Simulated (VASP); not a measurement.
Crystal: Ag.

```xyz
1
Lattice="-1.6230 1.6230 1.6230 1.6230 -1.6230 1.6230 1.6230 1.6230 -1.6230" Properties=species:S:1:pos:R:3 pbc="T T T"
Ag    0.0000    0.0000    0.0000
```

This isn't the form of Ag at room conditions, which is fcc.

```yaml
Program: VASP 6.6.1
Task: relaxation of cell and atoms
Functional: LDA
Potentials_or_basis: VASP PAW LDA potentials, release 64 (Ag)
Cutoff: 500 eV
k_mesh: 14 × 14 × 14
Occupations: gaussian, width 0.1 eV
Spin: no spin polarisation
```

At the start: pressure -6.4 GPa; volume 17.10 Å³/atom.

Task: How do energy, volume and symmetry change on relaxing?

Result: Over 6 steps the energy falls by 20.9 meV/atom and the volume is 16.13 Å³/atom (-5.7 %); space group Im-3m (No. 229, to 0.1 Å) before and after.

The path:
| step | energy change (eV) | largest force (eV/Å) | pressure (GPa) | volume (Å³) |
| --- | --- | --- | --- | --- |
| 1 | 0.0000 | 0.0000 | -6.43 | 17.10 |
| 2 | -0.0083 | 0.0000 | 6.38 | 15.46 |
| 3 | -0.0209 | 0.0000 | -0.05 | 16.13 |
| 4 | -0.0209 | 0.0000 | 0.10 | 16.11 |
| 5 | -0.0209 | 0.0000 | -0.05 | 16.13 |
| 6 | -0.0209 | 0.0000 | -0.01 | 16.13 |

Final structure:
```yaml
crystal:
  lattice:
    - [-1.59157, 1.59157, 1.59157]
    - [1.59157, -1.59157, 1.59157]
    - [1.59157, 1.59157, -1.59157]
  atoms:
    - { symbol: Ag, position: [0.00000, 0.00000, 0.00000] }
```

The LDA cell relaxation behind this took 59 s of wall time on one MPI rank of Intel Xeon 8259CL. The command was `mpirun -np 1 vasp_std > vasp.out`. The host was shared with other jobs.
